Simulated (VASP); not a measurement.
# CdSe in VASP: further runs

The runs below take CdSe through single point, with PBE, r2SCAN.

All numbers are computed with VASP 6.6.1; they aren't measurements. Logs are shortened: lines on timing, memory, paths and dates and some standing lists are left out, and cuts for length are marked.

## (1) The cell of the first run

The cell holds a slab with vacuum, 2 atoms: a = 4.413 Å, b = 4.446 Å, c = 24.600 Å, α = 90.00°, β = 90.00°, γ = 119.75°.

## (2) Single point, PBE (uniaxial y strain +1.0%)

INCAR reads:

```
SYSTEM = CdSe
ALGO = Normal
DIPOL = 0.5 0.5 0.333
EDIFF = 1E-6
ENCUT = 400
GGA = PE
GGA_COMPAT = .FALSE.
IDIPOL = 3
ISIF = 2
ISMEAR = -1
LASPH = .TRUE.
LCHARG = .TRUE.
LDIPOL = .TRUE.
LELF = .TRUE.
LREAL = .FALSE.
LVACPOTAV = .TRUE.
LVHAR = .TRUE.
LWAVE = .FALSE.
NBANDS = 16
NELM = 120
NELMDL = -8
PREC = Accurate
SIGMA = 0.02
```

KPOINTS reads:

```
k-points
0
G
  6 6 1
  0 0 0
```

POSCAR reads:

```
CdSe
1.0
    4.4131051849      0.0000000000      0.0000000000
   -2.2065525924      3.8600798117      0.0000000000
    0.0000000000      0.0000000000     24.6000000000
Cd Se
1 1
Direct
    0.3340743222      0.6681486444      0.3333262983
    0.6659256778      0.3318513556      0.3333403683
```

Potentials or basis: VASP PAW PBE potentials, release 64 (Cd, Se).

On the command line:

```
$ cat potpaw_PBE.64/Cd/POTCAR potpaw_PBE.64/Se/POTCAR > POTCAR
$ mpirun -np 1 vasp_std > vasp.out
```

OUTCAR:

```text
SYSTEM = CdSe
   EDIFF = 1E-6
   ENCUT = 400
   GGA = PE
   ISIF = 2
   ISMEAR = -1
   LASPH = .TRUE.
   LREAL = .FALSE.
   NELM = 120
   NELMDL = -8
   PREC = Accurate

 ion  position               nearest neighbor table
   1  0.334  0.668  0.333-   2 2.56   2 2.56   2 2.56
   2  0.666  0.332  0.333-   1 2.56   1 2.56   1 2.56

  LATTYP: Found a base centered orthorhombic cell.
 ALAT       =     4.4131051849
 B/A-ratio  =     1.7493713156
 C/A-ratio  =     5.5743062921

  Lattice vectors:

 A1 = (   2.2065525924,  -3.8600798117,   0.0000000000)
 A2 = (   2.2065525925,   3.8600798117,   0.0000000000)
 A3 = (   0.0000000000,   0.0000000000,  24.6000000000)

Analysis of symmetry for initial positions (statically):
=====================================================================
 Subroutine PRICEL returns:
 Original cell was already a primitive cell.

 Routine SETGRP: Setting up the symmetry group for a
 base centered orthorhombic supercell.

 Subroutine GETGRP returns: Found  2 space group operations
 (whereof  2 operations were pure point group operations)
 out of a pool of  8 trial point group operations.

The static configuration has the point symmetry C_1h.

Analysis of symmetry for dynamics (positions and initial velocities):
=====================================================================
 Subroutine PRICEL returns:
 Original cell was already a primitive cell.

 Routine SETGRP: Setting up the symmetry group for a
 base centered orthorhombic supercell.

 Subroutine GETGRP returns: Found  2 space group operations
 (whereof  2 operations were pure point group operations)
 out of a pool of  8 trial point group operations.

The dynamic configuration has the point symmetry C_1h.

 Subroutine INISYM returns: Found  2 space group operations
 (whereof  2 operations are pure point group operations),
 and found     1 'primitive' translations

----------------------------------------------------------------------------------------

                                     Primitive cell

  volume of cell :     419.0595

  direct lattice vectors                    reciprocal lattice vectors
     4.413105185  0.000000000  0.000000000     0.226597817  0.129531000  0.000000000
    -2.206552592  3.860079812  0.000000000     0.000000000  0.259062001  0.000000000
     0.000000000  0.000000000 24.600000000     0.000000000  0.000000000  0.040650407

  length of vectors
     4.413105185  4.446244538 24.600000000     0.261007377  0.259062001  0.040650407

  position of ions in fractional coordinates (direct lattice)
     0.334074322  0.668148644  0.333326298
     0.665925678  0.331851356  0.333340368

  ion indices of the primitive-cell ions
   primitive index   ion index
                 1           1
                 2           2

----------------------------------------------------------------------------------------

 KPOINTS: k-points

Automatic generation of k-mesh.
 Grid dimensions read from file:
 generate k-points for:    6    6    1

 Generating k-lattice:

  Cartesian coordinates                     Fractional coordinates (reciprocal lattice)
     0.037766303  0.021588500  0.000000000     0.166666667  0.000000000  0.000000000
     0.000000000  0.043177000  0.000000000     0.000000000  0.166666667  0.000000000
     0.000000000  0.000000000  0.040650407     0.000000000  0.000000000  1.000000000

  Length of vectors
     0.043501229  0.043177000  0.040650407

  Shift w.r.t. Gamma in fractional coordinates (k-lattice)
     0.000000000  0.000000000  0.000000000

 Subroutine IBZKPT returns following result:
 ===========================================

 Found     13 irreducible k-points:

 Following reciprocal coordinates:
            Coordinates               Weight
  0.000000  0.000000  0.000000      1.000000
  0.166667 -0.000000  0.000000      4.000000
  0.333333  0.000000  0.000000      4.000000
  0.500000 -0.000000  0.000000      2.000000
  0.000000  0.166667  0.000000      2.000000
  0.166667  0.166667  0.000000      4.000000
  0.333333  0.166667  0.000000      4.000000
  0.500000  0.166667  0.000000      4.000000
 -0.333333  0.166667  0.000000      2.000000
  0.000000  0.333333  0.000000      2.000000
  0.166667  0.333333  0.000000      4.000000
  0.333333  0.333333  0.000000      2.000000
  0.000000  0.500000  0.000000      1.000000
   k-points           NKPTS =     13   k-points in BZ     NKDIM =     13   number of bands    NBANDS=     16
   number of dos      NEDOS =    301   number of ions     NIONS =      2
   total plane-waves  NPLWV = 144000
   dimension x,y,z NGX =    30 NGY =   30 NGZ =  160
   dimension x,y,z NGXF=    60 NGYF=   60 NGZF=  320
   ions per type =               1   1
   NGX,Y,Z   is equivalent  to a cutoff of  11.30, 11.22, 10.81 a.u.
   NGXF,Y,Z  is equivalent  to a cutoff of  22.60, 22.43, 21.63 a.u.
 SYSTEM =  CdSe
   PREC   = accura    normal or accurate (medium, high low for compatibility)
   ISTART =      0    job   : 0-new  1-cont  2-samecut
   ICHARG =      2    charge: 1-file 2-atom 10-const
   ISPIN  =      1    spin polarized calculation?
   LNONCOLLINEAR =      F non collinear calculations
   LSORBIT =      F    spin-orbit coupling
   LASPH  =      T    aspherical Exc in radial PAW
   ENCUT  =  400.0 eV  29.40 Ry    5.42 a.u.   7.20  7.25 40.12*2*pi/ulx,y,z
   NELM   =    120;   NELMIN=  2; NELMDL= -8     # of ELM steps
   EDIFF  = 0.1E-05   stopping-criterion for ELM
   LREAL  =      F    real-space projection
   EDIFFG = 0.1E-04   stopping-criterion for IOM
   NSW    =      0    number of steps for IOM
   IBRION =     -1    ionic relax: 0-MD 1-quasi-New 2-CG
   NFREE  =      0    steps in history (QN), initial steepest desc. (CG)
   ISIF   =      2    stress and relaxation
   ISYM   =      2    0-nonsym 1-usesym 2-fastsym
   POTIM  = 0.5000    time-step for ionic-motion
   TEBEG  =    0.0;   TEEND  =   0.0 temperature during run
   PSTRESS=    0.0 pullay stress
   NELECT =      18.0000    total number of electrons
   NUPDOWN=      -1.0000    fix difference up-down
   EMIN   =  10.00;   EMAX   =-10.00  energy-range for DOS
   EFERMI =   0.00;   METHOD = LEGACY
   ISMEAR =    -1;   SIGMA  =   0.02  broadening in eV -4-tet -1-fermi 0-gaus
   EFERMI_NEDOS =   21; number of points for ismear=-14 and -15
   IALGO  =     38    algorithm
   IMIX   =      4    mixing-type and parameters
     AMIX     =   0.40;   BMIX     =  1.00
     AMIX_MAG =   1.60;   BMIX_MAG =  1.00
  volume/ion in A,a.u.               =     209.53      1413.98
  Fermi-wavevector in a.u.,A,eV,Ry     =   0.573333  1.083443  4.472384  0.328711
  Thomas-Fermi vector in A             =   1.614572
   LORBIT       =      0    0 simple, 1 ext, 2 COOP (PROOUT), +10 PAW based schemes
   GGA     = PE    functional components
   LHFCALC =     F    Hartree Fock is set to
   AEXX    =    0.0000 exact exchange contribution
   IVDW    =     0    specifies the selected vdW correction
   LEPSILON=     F    determine dielectric tensor
   LRPA    =     F    only Hartree local field effects (RPA)
 non-spin polarized calculation
  energy-cutoff  :      400.00
  volume of cell :      419.06
 maximum number of plane-waves:      7634
 NGX is ok and might be reduce to    30
   NGX = 15   NGY = 15   NGZ = 81

 dipolmoment           0.000000      0.000000     -0.000000 electrons x Angstroem

 number of electron      17.9999997 magnetization

 dipolmoment           0.000000      0.000000      0.000071 electrons x Angstroem

 Free energy of the ion-electron system (eV)
  ---------------------------------------------------
  ext. energy  EPLUGINS =         0.00000000
  ---------------------------------------------------
  free energy    TOTEN  =        -4.96604457 eV

  energy without entropy =       -4.96604457  energy(sigma->0) =       -4.96604457

 E-fermi :  -4.4441     XC(G=0):  -1.6654

 val. band max:       -4.8843310801   @ k =   0.3333   0.3333   0.0000
 cond. band min:      -3.7986764702   @ k =   0.0000   0.0000   0.0000
 fundamental gap:      1.0856546098
 Fermi energy:        -4.4440751469

 k-point     1 :       0.0000    0.0000    0.0000
  band No.  band energies     occupation
      1     -16.7390      2.00000
      2     -12.7165      2.00000
      3     -12.7165      2.00000
      4     -12.2924      2.00000
      5     -12.2921      2.00000
      6     -12.1051      2.00000
[... 8 lines left out ...]
     15       1.5576      0.00000
     16       1.5824      0.00000

 k-point     2 :       0.1667   -0.0000    0.0000
  band No.  band energies     occupation
      1     -16.6671      2.00000
      2     -12.6790      2.00000
      3     -12.6609      2.00000
      4     -12.3124      2.00000
      5     -12.2950      2.00000
      6     -12.0842      2.00000
[... 8 lines left out ...]
     15       1.4046      0.00000
     16       2.2291      0.00000

 k-point     3 :       0.3333    0.0000    0.0000
  band No.  band energies     occupation
      1     -16.5211      2.00000
      2     -12.5593      2.00000
      3     -12.5431      2.00000
      4     -12.3516      2.00000
      5     -12.3003      2.00000
      6     -12.0300      2.00000
[... 8 lines left out ...]
     15       2.3199      0.00000
     16       2.7501      0.00000

 k-point     4 :       0.5000   -0.0000    0.0000
  band No.  band energies     occupation
      1     -16.4473      2.00000
      2     -12.4864      2.00000
      3     -12.4664      2.00000
      4     -12.3706      2.00000
      5     -12.3030      2.00000
      6     -11.9846      2.00000
[... 8 lines left out ...]
     15       3.4208      0.00000
     16       3.4448      0.00000
[... 115 lines left out ...]
 k-point    11 :       0.1667    0.3333    0.0000
  band No.  band energies     occupation
      1     -16.4459      2.00000
      2     -12.5328      2.00000
      3     -12.4597      2.00000
      4     -12.3640      2.00000
      5     -12.3090      2.00000
      6     -11.9634      2.00000
[... 8 lines left out ...]
     15       2.9333      0.00000
     16       3.0674      0.00000

 k-point    12 :       0.3333    0.3333    0.0000
  band No.  band energies     occupation
      1     -16.4103      2.00000
      2     -12.4977      2.00000
      3     -12.4589      2.00000
      4     -12.3653      2.00000
      5     -12.3187      2.00000
      6     -11.8715      2.00000
[... 8 lines left out ...]
     15       3.6841      0.00000
     16       3.7857      0.00000

 k-point    13 :       0.0000    0.5000    0.0000
  band No.  band energies     occupation
      1     -16.4447      2.00000
      2     -12.4895      2.00000
      3     -12.4719      2.00000
      4     -12.3707      2.00000
      5     -12.3020      2.00000
      6     -12.0032      2.00000
[... 8 lines left out ...]
     15       3.3803      0.00000
     16       3.4093      0.00000

------------------------ aborting loop because EDIFF is reached ----------------------------------------

  FORCE on cell =-STRESS in cart. coord.  units (eV):
  Direction    XX          YY          ZZ          XY          YZ          ZX
  --------------------------------------------------------------------------------------
  -------------------------------------------------------------------------------------
  Total        0.3527044      0.1904904     -0.1368883      0.0000000     -0.0000668     -0.0000000
  in kB        1.3484839      0.7282963     -0.5233607      0.0000000     -0.0002555     -0.0000000
  external PRESSURE =       0.5178065 kB  Pullay stress =       0.0000000 kB

 VOLUME and BASIS-vectors are now :
 -----------------------------------------------------------------------------
  energy-cutoff  :      400.00
  volume of cell :      419.06
      direct lattice vectors                 reciprocal lattice vectors
     4.413105185  0.000000000  0.000000000     0.226597817  0.129531000  0.000000000
    -2.206552592  3.860079812  0.000000000     0.000000000  0.259062001  0.000000000
     0.000000000  0.000000000 24.600000000     0.000000000  0.000000000  0.040650407

 POSITION                                       TOTAL-FORCE (eV/Angst)
 -----------------------------------------------------------------------------------
      0.00000      2.57911      8.19983         0.000000      0.000724     -0.000791
      2.20655      1.28097      8.20017        -0.000000     -0.000724      0.000791
 -----------------------------------------------------------------------------------
    total drift:                               -0.000001      0.000414     -0.001528

  FREE ENERGIE OF THE ION-ELECTRON SYSTEM (eV)
  ---------------------------------------------------
  free  energy   TOTEN  =        -4.9660445734 eV

  energy  without entropy=       -4.9660445734  energy(sigma->0) =       -4.96604457

 vacuum level on the upper side and lower side of the slab         0.847         0.846
```

Wall time 3.2 min (1 thread of Intel Xeon 8481C, shared host); peak memory 0.39 GiB.

Results:

| Property | Result |
| --- | --- |
| Free energy | -4.9660 eV |
| Band gap on the k mesh | 1.09 eV (least direct gap 1.09 eV) |

Caveat: the cell differs from its parent crystal (uniaxial y strain +1.0%).

## (3) Single point, PBE (strain +4.0%)

INCAR reads:

```
SYSTEM = CdSe
PREC = Accurate ; ENCUT = 400
EDIFF = 1E-6 ; ISMEAR = -1
SIGMA = 0.02 ; LREAL = .False.
LASPH = .True. ; NELM = 120
ALGO = Normal ; ISIF = 2
LWAVE = .False. ; LCHARG = .False.
LDIPOL = .True. ; IDIPOL = 3
DIPOL = 0.5 0.5 0.333 ; GGA = PE
NBANDS = 16 ; GGA_COMPAT = .False.
NELMDL = -8
```

KPOINTS reads:

```
Automatic mesh
0
Gamma
  6 6 1
  0 0 0
```

POSCAR reads:

```
CdSe
1.0
    4.5896293923      0.0000000000      0.0000000000
   -2.2948146961      3.9747356477      0.0000000000
    0.0000000000      0.0000000000     24.6000000000
Cd Se
1 1
Direct
    0.3333333333      0.6666666667      0.3332138939
    0.6666666667      0.3333333333      0.3334527727
```

Potentials or basis: VASP PAW PBE potentials, release 64 (Cd, Se).

On the command line:

```
$ cat potpaw_PBE.64/Cd/POTCAR potpaw_PBE.64/Se/POTCAR > POTCAR
$ mpirun -np 1 vasp_std > vasp.out
```

Run time: 81 s. Hardware: 1 thread of Intel Xeon 8481C, shared host; peak memory 0.37 GiB.

It converged, with:

```
Free energy            : -4.9178 eV
Band gap on the k mesh : 0.66 eV (least direct gap 0.88 eV)
```

Levels at points of the mesh, in eV from the valence-band top:
```csv
k point,band 5,band 6,band 7,band 8,band 9,band 10,band 11,band 12,band 13,band 14
"(0.00, 0.00, 0.00)",-7.47,-7.33,-0.88,-0.22,-0.22,0.66,5.06,5.20,5.81,6.05
"(0.50, 0.00, 0.00)",-7.47,-7.21,-3.43,-1.22,-0.11,2.95,4.27,6.70,7.24,7.46
```

Caveat: the cell differs from its parent crystal (strain +4.0%); semilocal functionals underestimate gaps, and a narrow one can read as zero.

(Continued in part 2 of 2.)
